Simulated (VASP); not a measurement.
Set up this calculation in VASP 6.6.1, as the native input.

```yaml
Task: single point
Functional: LDA
Potentials_or_basis: VASP PAW LDA potentials, release 64 (Sn_d)
Cutoff: 500 eV
k_mesh: 6 × 6 × 6
Occupations: fermi-dirac, width 0.1 eV
Spin: no spin polarisation
Dipole_correction: no
Further_INCAR_settings: ALGO = Normal; EDIFF = 1e-06; NBANDS = 13
```

The structure of Sn lies in POSCAR:

```
Sn
1.0
    4.1569288900      0.0000000000      0.0000000000
    0.0000000000      4.1569288900      0.0000000000
    0.0000000000      0.0000000000      4.1569288900
Sn
1
Direct
    0.0000000000      0.0000000000      0.0000000000
```

This isn't the form of Sn at room conditions, which is tetragonal (white tin).

One way to write it, as run:

INCAR

```
SYSTEM = Sn
ALGO     = Normal         ! electronic algorithm
EDIFF    = 1E-6           ! SCF threshold, eV
ENCUT    = 500            ! plane-wave cutoff, eV
GGA_COMPAT= .FALSE.      
ISIF     = 2              ! what is computed and relaxed
ISMEAR   = -1             ! smearing method
LASPH    = .TRUE.         ! aspherical terms in the spheres
LCHARG   = .FALSE.        ! write CHGCAR
LREAL    = .FALSE.        ! projectors in reciprocal space
LWAVE    = .FALSE.        ! write WAVECAR
NBANDS   = 13             ! bands
NELM     = 120            ! most SCF steps
PREC     = Accurate       ! precision mode
SIGMA    = 0.1            ! smearing width, eV
```

KPOINTS

```
k-points
0
G
  6 6 6
  0 0 0
```

Potentials or basis: VASP PAW LDA potentials, release 64 (Sn_d).

Launch:

```console
$ cat potpaw_LDA.64/Sn_d/POTCAR > POTCAR
$ mpirun -np 1 vasp_std > vasp.out
```

Results of the run:

```yaml
Pressure: -5.5 GPa
Band_gap_on_the_k_mesh: zero (bands 7 and 8 overlap by 2.74 eV)
```

Caveat: the cell stands under tension; spin-orbit coupling is left out, which moves the levels of the heavy elements.

Run time: 9 s on 1 thread of Intel(R) Xeon(R) Processor (Emerald Rapids), on a shared host, peak memory 0.15 GiB.
